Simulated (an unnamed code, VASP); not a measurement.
# One calculation of Cr, two programs

Contents of INCAR:

```
PREC     = Accurate       # precision mode
ENCUT    = 520            # plane-wave cutoff, eV
EDIFF    = 1E-6           # SCF threshold, eV
ISMEAR   = -1             # smearing method
SIGMA    = 0.05           # smearing width, eV
LREAL    = False          # projectors in reciprocal space
LASPH    = True           # aspherical terms in the spheres
NELM     = 150            # most SCF steps
ALGO     = Normal         # electronic algorithm
ISIF     = 2              # what is computed and relaxed
LWAVE    = False          # write WAVECAR
LCHARG   = True           # write CHGCAR
ISPIN    = 2              # spin polarisation
MAGMOM   = 3.75 3.75      # initial moments
LORBIT   = 11             # projections on sites
NUPDOWN  = 7.5            # fixed moment
LMAXMIX  = 4              # l up to which the mixer works
GGA      = PS             # functional
LELF     = True           # ELF
LVHAR    = True         
NBANDS   = 23             # bands
```

KPOINTS

```
Automatic mesh
0
Gamma
  9 9 5
```

The input POSCAR:

```
Cr
1.0
    2.7140000000      0.0000000000      0.0000000000
   -1.3570000000      2.3503929459      0.0000000000
    0.0000000000      0.0000000000      4.4100000000
Cr
2
Direct
    0.6666666667      0.3333333333      0.7500000000
    0.3333333333      0.6666666667      0.2500000000
```

The input input.yaml:

```yaml
crystal:
  lattice:
    - [2.714, 0.0, 0.0]
    - [-1.357, 2.3503929459, 0.0]
    - [0.0, 0.0, 4.41]
  atoms:
    - { symbol: Cr, position: [0.6666666667, 0.3333333333, 0.75], spin: 3.75 }
    - { symbol: Cr, position: [0.3333333333, 0.6666666667, 0.25], spin: 3.75 }
hamiltonian:
  xc: pbesol
  pseudopotentials: { kind: paw }
magnetization:
  spin_polarized: true
  initial_magnetization: 7.5
  spin_locking: { lock_magnetization: hard }
kpoints:
  mp_grid: { grid: [9, 9, 5] }
scf:
  occupations: { method: fermi_dirac, width: 0.05 }
  lower_state_search: "off"
output:
  forces: true
  stress: true
  eigenvalues: true
  write_density: true
  write_potential: true
  elf: true
  volumetric_format: npy
```

Alike in both runs: task single point; functional PBEsol; k mesh 9 × 9 × 5; occupations fermi-dirac, width 0.05 eV; collinear spin; fixed moment 7.5 μB.

```csv
,VASP,unnamed code
version,VASP 6.6.1,unnamed code
potentials or method,"VASP PAW PBE potentials, release 64 (Cr_pv)",unnamed-code PAW
plane-wave cutoff (eV),520,420
valence electrons in the cell,24,28
```

|  | VASP | unnamed code | unnamed code less VASP |
| --- | --- | --- | --- |
| pressure (GPa) | 21.0 | 21.1 | +0.12 |
| traceless stress, the component that is largest in VASP (GPa) | 2.07 | 2.09 | +0.019 |
| net moment per atom (μB) | 3.75 | 3.75 | 0.000 |
| size of the moment on the site where the two differ most (μB) | 3.38 | 3.33 | -0.052 |

VASP's potentials were made for PBE, not for PBEsol. Site moments also hang on the region over which each program counts them. The functional is the same, so the differences come from potentials, cutoffs and numerics. VASP's potentials hold 24 valence electrons a cell and the unnamed code's 28, so a difference there can come from the potentials and not from the codes.

How long it took:

- unnamed code: 1.9 s of wall time on 2 threads of an Arm Neoverse V1, started by `dft run input.yaml --threads 2 --pin off --max-ram 5632MiB --backend cpu --events-out ev --progress --plain --runs-dir out`.

Each run was timed once on a shared host, so it is rough. A time includes anything else that the run computed. The unnamed code was a development build.
